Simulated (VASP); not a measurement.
Input of a VASP 6.6.1 run:

The input INCAR:

```
  PREC = Accurate
  ENCUT = 600
  EDIFF = 1E-6
  ISMEAR = 0
  SIGMA = 0.15
  LREAL = False
  LASPH = True
  NELM = 200
  ALGO = Normal
  ISIF = 2
  LWAVE = False
  LCHARG = False
  GGA = PE
  NBANDS = 47
  GGA_COMPAT = False
  LMAXMIX = 6
```

File KPOINTS:

```
Automatic mesh
0
Gamma
  3 3 3
```

File POSCAR:

```
LaLu2N3
1.0
    2.9435609457     -5.7364813602      0.0000000000
    2.9435609457      5.7364813602      0.0000000000
    0.0000000000      0.0000000000      3.3344572748
La Lu N
1 2 3
Direct
    0.0000000000      0.0000000000      0.0000000000
    0.5000000000      0.0000000000      0.5000000000
    0.0000000000      0.5000000000      0.5000000000
    0.7954112770      0.2045887230      0.0000000000
    0.2045887230      0.7954112770      0.0000000000
    0.5000000000      0.5000000000      0.5000000000
```

Potentials or basis: VASP PAW PBE potentials, release 64 (La, Lu, N).

Command:

```sh
$ cat potpaw_PBE.64/La/POTCAR potpaw_PBE.64/Lu/POTCAR potpaw_PBE.64/N/POTCAR > POTCAR
$ mpirun -np 1 vasp_std > vasp.out
```

What does it give for the largest force?

0.047 eV/Å.

Estimate the pressure.

0.4 GPa.

Estimate the band gap on the k mesh.

0.16 eV (least direct gap 0.60 eV).

Forces on the atoms (eV/Å):
```
La   0.000  0.000  0.000
Lu   0.000  0.000  0.000
Lu   0.000  0.000  0.000
N    0.000 -0.047  0.000
N    0.000  0.047  0.000
N    0.000  0.000  0.000
```

Caveat: the k points lie up to 0.63 Å⁻¹ apart; semilocal functionals underestimate gaps, and a narrow one can read as zero; spin-orbit coupling is left out, which moves the levels of the heavy elements. A k mesh can miss the band edges.

Run time: the PBE single point behind this (6 atoms in its input) took 90 s (wall time) on one MPI rank of Intel Xeon 8481C. The host was shared with other jobs, which can slow a run.
